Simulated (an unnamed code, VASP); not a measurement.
# Ti in VASP and in the unnamed code

```
CELL_PARAMETERS angstrom
2.96751 0.00000 0.00000
-1.48375 2.56994 0.00000
0.00000 0.00000 4.69525
ATOMIC_POSITIONS crystal
Ti 0.33333 0.66667 0.25000
Ti 0.66667 0.33333 0.75000
```

Alike in both runs: task single point; functional RPBE; k mesh 20 × 20 × 11; occupations fermi-dirac, width 0.05 eV; collinear spin.

```csv
,VASP,unnamed code
version,VASP 6.6.1,unnamed code
potentials or method,"VASP PAW PBE potentials, release 64 (Ti_sv)","plane waves (420 eV) with PAW, scalar-relativistic"
plane-wave cutoff (eV),520,420
valence electrons in the cell,24,24
```

VASP gave:

- pressure (GPa): -0.3
- traceless stress, the component that is largest in VASP (GPa): 0.06
- net moment per atom (μB): 0.00

Task: What did the unnamed code give for the same quantities?

Result: Pressure (GPa): 0.0; traceless stress, the component that is largest in VASP (GPa): 0.06; net moment per atom (μB): 0.00.

VASP's potentials were made for PBE, not for RPBE. The functional is the same, so the differences come from potentials, cutoffs and numerics. The unnamed code's warnings: seeded moment not kept.
